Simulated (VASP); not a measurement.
# Co (P6_3/mmc) in VASP: further runs

Co is run at these levels: LDA; tasks: single point.

Program: VASP 6.6.1. These are calculated values, not measurements. Logs are shortened: lines on timing, memory, paths and dates and some standing lists are left out, and cuts for length are marked.

## (1) The cell of the first run

It takes space group P6_3/mmc (No. 194, hexagonal). Conventional cell: a = 2.400 Å, b = 2.400 Å, c = 3.866 Å, α = 90.00°, β = 90.00°, γ = 120.00°. Co (site symmetry -6m2) has 12 Co at 2.38 to 2.40 Å within 3.1 Å.

## (2) Single point, LDA

File INCAR:

```
SYSTEM = Co
PREC     = Accurate       ! precision mode
ENCUT    = 600            ! plane-wave cutoff, eV
EDIFF    = 1E-6           ! SCF threshold, eV
ISMEAR   = -1             ! smearing method
SIGMA    = 0.1            ! smearing width, eV
LREAL    = .False.        ! projectors in reciprocal space
LASPH    = .True.         ! aspherical terms in the spheres
NELM     = 120            ! most SCF steps
ALGO     = Normal         ! electronic algorithm
ISIF     = 2              ! what is computed and relaxed
LWAVE    = .False.        ! write WAVECAR
LCHARG   = .True.         ! write CHGCAR
GGA      = CA             ! functional
LELF     = .True.         ! ELF
LVHAR    = .True.       
NBANDS   = 16             ! bands
GGA_COMPAT= .False.
```

File KPOINTS:

```
Automatic mesh
0
Gamma
  7 7 4
  0 0 0
```

File POSCAR:

```
Co
1.0
    2.3995686430      0.0000000000      0.0000000000
   -1.1997843215      2.0780874030      0.0000000000
    0.0000000000      0.0000000000      3.8656883379
Co
2
Direct
    0.3333333333      0.6666666667      0.2500000000
    0.6666666667      0.3333333333      0.7500000000
```

Potentials or basis: VASP PAW LDA potentials, release 64 (Co).

Started as:

```console
> cat potpaw_LDA.64/Co/POTCAR > POTCAR
> mpirun -np 1 vasp_std > vasp.out
```

OUTCAR:

```text
SYSTEM = Co
   PREC = Accurate
   ENCUT = 600
   EDIFF = 1E-6
   ISMEAR = -1
   LREAL = .False.
   LASPH = .True.
   NELM = 120
   ISIF = 2
   GGA = CA

 ion  position               nearest neighbor table
   1  0.333  0.667  0.250-   2 2.38   2 2.38   2 2.38   2 2.38   2 2.38   2 2.38
   2  0.667  0.333  0.750-   1 2.38   1 2.38   1 2.38   1 2.38   1 2.38   1 2.38

  LATTYP: Found a hexagonal cell.
 ALAT       =     2.3995686430
 C/A-ratio  =     1.6109930213

  Lattice vectors:

 A1 = (   2.3995686430,   0.0000000000,   0.0000000000)
 A2 = (  -1.1997843215,   2.0780874030,   0.0000000000)
 A3 = (   0.0000000000,   0.0000000000,   3.8656883379)

Analysis of symmetry for initial positions (statically):
=====================================================================
 Subroutine PRICEL returns:
 Original cell was already a primitive cell.

 Routine SETGRP: Setting up the symmetry group for a
 hexagonal supercell.

 Subroutine GETGRP returns: Found 24 space group operations
 (whereof 12 operations were pure point group operations)
 out of a pool of 24 trial point group operations.

The static configuration has the point symmetry D_3d.
 The point group associated with its full space group is D_6h.

Analysis of symmetry for dynamics (positions and initial velocities):
=====================================================================
 Subroutine PRICEL returns:
 Original cell was already a primitive cell.

 Routine SETGRP: Setting up the symmetry group for a
 hexagonal supercell.

 Subroutine GETGRP returns: Found 24 space group operations
 (whereof 12 operations were pure point group operations)
 out of a pool of 24 trial point group operations.

The dynamic configuration has the point symmetry D_3d.
 The point group associated with its full space group is D_6h.

 Subroutine INISYM returns: Found 24 space group operations
 (whereof 12 operations are pure point group operations),
 and found     1 'primitive' translations

----------------------------------------------------------------------------------------

                                     Primitive cell

  volume of cell :      19.2763

  direct lattice vectors                    reciprocal lattice vectors
     2.399568643  0.000000000  0.000000000     0.416741568  0.240605857  0.000000000
    -1.199784321  2.078087403  0.000000000     0.000000000  0.481211713  0.000000000
     0.000000000  0.000000000  3.865688338     0.000000000  0.000000000  0.258686141

  length of vectors
     2.399568643  2.399568643  3.865688338     0.481211714  0.481211713  0.258686141

  position of ions in fractional coordinates (direct lattice)
     0.333333333  0.666666667  0.250000000
     0.666666667  0.333333333  0.750000000

  ion indices of the primitive-cell ions
   primitive index   ion index
                 1           1
                 2           2

----------------------------------------------------------------------------------------

 KPOINTS: Automatic mesh

Automatic generation of k-mesh.
 Grid dimensions read from file:
 generate k-points for:    7    7    4

 Generating k-lattice:

  Cartesian coordinates                     Fractional coordinates (reciprocal lattice)
     0.059534510  0.034372265  0.000000000     0.142857143  0.000000000  0.000000000
     0.000000000  0.068744530  0.000000000     0.000000000  0.142857143  0.000000000
     0.000000000  0.000000000  0.064671535     0.000000000  0.000000000  0.250000000

  Length of vectors
     0.068744531  0.068744530  0.064671535

  Shift w.r.t. Gamma in fractional coordinates (k-lattice)
     0.000000000  0.000000000  0.000000000

 Subroutine IBZKPT returns following result:
 ===========================================

 Found     24 irreducible k-points:

 Following reciprocal coordinates:
            Coordinates               Weight
  0.000000  0.000000  0.000000      1.000000
  0.142857  0.000000  0.000000      6.000000
  0.285714 -0.000000  0.000000      6.000000
  0.428571  0.000000  0.000000      6.000000
  0.142857  0.142857  0.000000      6.000000
  0.285714  0.142857  0.000000     12.000000
[... 16 lines left out ...]
  0.428571  0.142857  0.500000      6.000000
  0.285714  0.285714  0.500000      6.000000
   k-points           NKPTS =     24   k-points in BZ     NKDIM =     24   number of bands    NBANDS=     16
   number of dos      NEDOS =    301   number of ions     NIONS =      2
   total plane-waves  NPLWV =  12800
   dimension x,y,z NGX =    20 NGY =   20 NGZ =   32
   dimension x,y,z NGXF=    40 NGYF=   40 NGZF=   64
   ions per type =               2
   NGX,Y,Z   is equivalent  to a cutoff of  13.86, 13.86, 13.76 a.u.
   NGXF,Y,Z  is equivalent  to a cutoff of  27.71, 27.71, 27.52 a.u.
 SYSTEM =  Co
   PREC   = accura    normal or accurate (medium, high low for compatibility)
   ISTART =      0    job   : 0-new  1-cont  2-samecut
   ICHARG =      2    charge: 1-file 2-atom 10-const
   ISPIN  =      1    spin polarized calculation?
   LNONCOLLINEAR =      F non collinear calculations
   LSORBIT =      F    spin-orbit coupling
   LASPH  =      T    aspherical Exc in radial PAW
   ENCUT  =  600.0 eV  44.10 Ry    6.64 a.u.   4.79  4.79  7.72*2*pi/ulx,y,z
   NELM   =    120;   NELMIN=  2; NELMDL= -5     # of ELM steps
   EDIFF  = 0.1E-05   stopping-criterion for ELM
   LREAL  =      F    real-space projection
   EDIFFG = 0.1E-04   stopping-criterion for IOM
   NSW    =      0    number of steps for IOM
   IBRION =     -1    ionic relax: 0-MD 1-quasi-New 2-CG
   NFREE  =      0    steps in history (QN), initial steepest desc. (CG)
   ISIF   =      2    stress and relaxation
   ISYM   =      2    0-nonsym 1-usesym 2-fastsym
   POTIM  = 0.5000    time-step for ionic-motion
   TEBEG  =    0.0;   TEEND  =   0.0 temperature during run
   PSTRESS=    0.0 pullay stress
   NELECT =      18.0000    total number of electrons
   NUPDOWN=      -1.0000    fix difference up-down
   EMIN   =  10.00;   EMAX   =-10.00  energy-range for DOS
   EFERMI =   0.00;   METHOD = LEGACY
   ISMEAR =    -1;   SIGMA  =   0.10  broadening in eV -4-tet -1-fermi 0-gaus
   EFERMI_NEDOS =   21; number of points for ismear=-14 and -15
   IALGO  =     38    algorithm
   IMIX   =      4    mixing-type and parameters
     AMIX     =   0.40;   BMIX     =  1.00
     AMIX_MAG =   1.60;   BMIX_MAG =  1.00
  volume/ion in A,a.u.               =       9.64        65.04
  Fermi-wavevector in a.u.,A,eV,Ry     =   1.600139  3.023824 34.836969  2.560445
  Thomas-Fermi vector in A             =   2.697322
   LORBIT       =      0    0 simple, 1 ext, 2 COOP (PROOUT), +10 PAW based schemes
   GGA     = CA    functional components
   LHFCALC =     F    Hartree Fock is set to
   AEXX    =    0.0000 exact exchange contribution
   IVDW    =     0    specifies the selected vdW correction
   LEPSILON=     F    determine dielectric tensor
   LRPA    =     F    only Hartree local field effects (RPA)
 non-spin polarized calculation
  energy-cutoff  :      600.00
  volume of cell :       19.28
 maximum number of plane-waves:       657
 NGX is ok and might be reduce to    20

 number of electron      18.0000002 magnetization

 Free energy of the ion-electron system (eV)
  ---------------------------------------------------
  ext. energy  EPLUGINS =         0.00000000
  ---------------------------------------------------
  free energy    TOTEN  =       -16.18871055 eV

  energy without entropy =      -16.05240496  energy(sigma->0) =      -16.12055776

 E-fermi :  11.7605     XC(G=0): -14.4632

 val. band max:       11.7110165732   @ k =   0.0000   0.0000   0.0000
 cond. band min:      11.7776939603   @ k =   0.1429   0.0000   0.5000
 fundamental gap:      0.0666773871
 Fermi energy:        11.7604655624

 k-point     1 :       0.0000    0.0000    0.0000
  band No.  band energies     occupation
      1       2.1780      2.00000
      2       6.4188      2.00000
      3       9.6345      2.00000
      4       9.6345      2.00000
      5       9.6348      2.00000
      6      10.0454      2.00000
[... 8 lines left out ...]
     15      38.1632      0.00000
     16      38.5265      0.00000

 k-point     2 :       0.1429    0.0000    0.0000
  band No.  band energies     occupation
      1       2.9461      2.00000
      2       6.8833      2.00000
      3       9.0731      2.00000
      4       9.5186      2.00000
      5       9.8144      2.00000
      6      10.0365      2.00000
[... 8 lines left out ...]
     15      34.3013      0.00000
     16      35.0135      0.00000

 k-point     3 :       0.2857   -0.0000    0.0000
  band No.  band energies     occupation
      1       4.9269      2.00000
      2       7.3903      2.00000
      3       8.0648      2.00000
      4       8.7010      2.00000
      5       9.6532      2.00000
      6       9.7932      2.00000
[... 8 lines left out ...]
     15      30.4511      0.00000
     16      31.9508      0.00000

 k-point     4 :       0.4286    0.0000    0.0000
  band No.  band energies     occupation
      1       6.6134      2.00000
      2       7.0410      2.00000
      3       7.3271      2.00000
      4       9.1480      2.00000
      5       9.4832      2.00000
      6       9.7404      2.00000
[... 8 lines left out ...]
     15      27.1822      0.00000
     16      28.1188      0.00000

 k-point     5 :       0.1429    0.1429    0.0000
  band No.  band energies     occupation
      1       4.3508      2.00000
      2       7.5136      2.00000
      3       8.4488      2.00000
      4       8.5061      2.00000
      5       9.6704      2.00000
      6       9.6815      2.00000
[... 8 lines left out ...]
     15      28.0397      0.00000
     16      34.4272      0.00000

 k-point     6 :       0.2857    0.1429    0.0000
  band No.  band energies     occupation
      1       6.4083      2.00000
      2       7.5282      2.00000
      3       7.6099      2.00000
      4       8.4095      2.00000
      5       9.3349      2.00000
      6       9.9022      2.00000
[... 8 lines left out ...]
     15      25.3583      0.00000
     16      29.7569      0.00000
[... 267 lines left out ...]
 k-point    21 :       0.1429    0.1429    0.5000
  band No.  band energies     occupation
      1       6.2419      2.00000
      2       6.2419      2.00000
      3       8.5532      2.00000
      4       8.5532      2.00000
      5       9.2433      2.00000
      6       9.2433      2.00000
[... 8 lines left out ...]
     15      29.6324      0.00000
     16      29.6324      0.00000

 k-point    22 :       0.2857    0.1429    0.5000
  band No.  band energies     occupation
      1       6.9211      2.00000
      2       6.9211      2.00000
      3       8.4751      2.00000
      4       8.4751      2.00000
      5       9.5405      2.00000
      6       9.5405      2.00000
[... 8 lines left out ...]
     15      28.1174      0.00000
     16      28.1174      0.00000

 k-point    23 :       0.4286    0.1429    0.5000
  band No.  band energies     occupation
      1       6.9539      2.00000
      2       6.9539      2.00000
      3       8.3529      2.00000
      4       8.3529      2.00000
      5       9.8419      2.00000
      6       9.8419      2.00000
[... 8 lines left out ...]
     15      27.3704      0.00000
     16      27.3704      0.00000

 k-point    24 :       0.2857    0.2857    0.5000
  band No.  band energies     occupation
      1       7.5790      2.00000
      2       7.5790      2.00000
      3       8.4874      2.00000
      4       8.4874      2.00000
      5       9.0836      2.00000
      6       9.0836      2.00000
[... 8 lines left out ...]
     15      23.6633      0.00000
     16      23.6633      0.00000

------------------------ aborting loop because EDIFF is reached ----------------------------------------

  FORCE on cell =-STRESS in cart. coord.  units (eV):
  Direction    XX          YY          ZZ          XY          YZ          ZX
  --------------------------------------------------------------------------------------
  -------------------------------------------------------------------------------------
  Total       -0.3678689     -0.3678689      0.0649092      0.0000000      0.0000000      0.0000000
  in kB      -30.5759396    -30.5759396      5.3950166      0.0000000      0.0000000      0.0000000
  external PRESSURE =     -18.5856209 kB  Pullay stress =       0.0000000 kB

 VOLUME and BASIS-vectors are now :
 -----------------------------------------------------------------------------
  energy-cutoff  :      600.00
  volume of cell :       19.28
      direct lattice vectors                 reciprocal lattice vectors
     2.399568643  0.000000000  0.000000000     0.416741568  0.240605857  0.000000000
    -1.199784321  2.078087403  0.000000000     0.000000000  0.481211713  0.000000000
     0.000000000  0.000000000  3.865688338     0.000000000  0.000000000  0.258686141

 POSITION                                       TOTAL-FORCE (eV/Angst)
 -----------------------------------------------------------------------------------
     -0.00000      1.38539      0.96642         0.000000     -0.000000      0.000000
      1.19978      0.69270      2.89927        -0.000000      0.000000      0.000000
 -----------------------------------------------------------------------------------
    total drift:                                0.000000     -0.000000     -0.000000

  FREE ENERGIE OF THE ION-ELECTRON SYSTEM (eV)
  ---------------------------------------------------
  free  energy   TOTEN  =       -16.1887105480 eV

  energy  without entropy=      -16.0524049630  energy(sigma->0) =      -16.12055776
```

Run time: 6.5 s. Hardware: 1 thread of Intel Xeon 8481C, shared host; peak memory 0.12 GiB.

Results:

```yaml
Free_energy: -16.1887 eV
Pressure: -1.9 GPa
Band_gap_on_the_k_mesh: zero (bands 9 and 10 overlap by 1.65 eV)
```

Stress tensor (GPa, compression positive):
```
-3.06  0.00  0.00
 0.00 -3.06  0.00
 0.00  0.00  0.54
```

Caveat: the k points lie up to 0.43 Å⁻¹ apart, too coarse for converged energies and pressures of a metal; the run has no spin polarisation. Spin polarisation is off, so any magnetic state and its effect on volume and gap are missing.

## (3) Single point, LDA

File INCAR:

```
PREC = Accurate
ENCUT = 600
EDIFF = 1E-6
ISMEAR = 0
SIGMA = 0.03
LREAL = False
LASPH = True
NELM = 120
ALGO = Normal
ISIF = 2
LWAVE = False
LCHARG = False
GGA = CA
NBANDS = 16
GGA_COMPAT = False
```

File KPOINTS:

```
regular mesh
0
Gamma
  15 15 8
```

POSCAR is that of step 2.

Potentials or basis: VASP PAW LDA potentials, release 64 (Co).

Started as:

```console
> cat potpaw_LDA.64/Co/POTCAR > POTCAR
> mpirun -np 1 vasp_std > vasp.out
```

It took 43 s on 1 thread of Intel Xeon 8481C, shared host; peak memory 0.15 GiB.

It converged, with:

| Quantity | Value |
| --- | --- |
| Free energy | -16.0803 eV |
| Pressure | -2.0 GPa |
| Band gap on the k mesh | zero (bands 9 and 10 overlap by 1.74 eV) |

Stress tensor (GPa, compression positive):
```
-1.97  0.00  0.00
 0.00 -1.97  0.00
 0.00  0.00 -2.16
```

Levels at points of the mesh, in eV from the Fermi level:
| k point | band 7 | band 8 | band 9 | band 10 | band 11 | band 12 |
| --- | --- | --- | --- | --- | --- | --- |
| (0.00, 0.00, 0.00) | -1.71 | -1.30 | -1.30 | -0.07 | 0.10 | 0.10 |
| (0.00, 0.00, 0.50) | -2.21 | -2.21 | -0.28 | -0.28 | -0.28 | -0.28 |

Caveat: the run has no spin polarisation. Spin polarisation is off, so any magnetic state and its effect on volume and gap are missing.

(Continued in part 2 of 2.)

The gap in the log of VASP goes by the Fermi energy; the results here count the filled bands.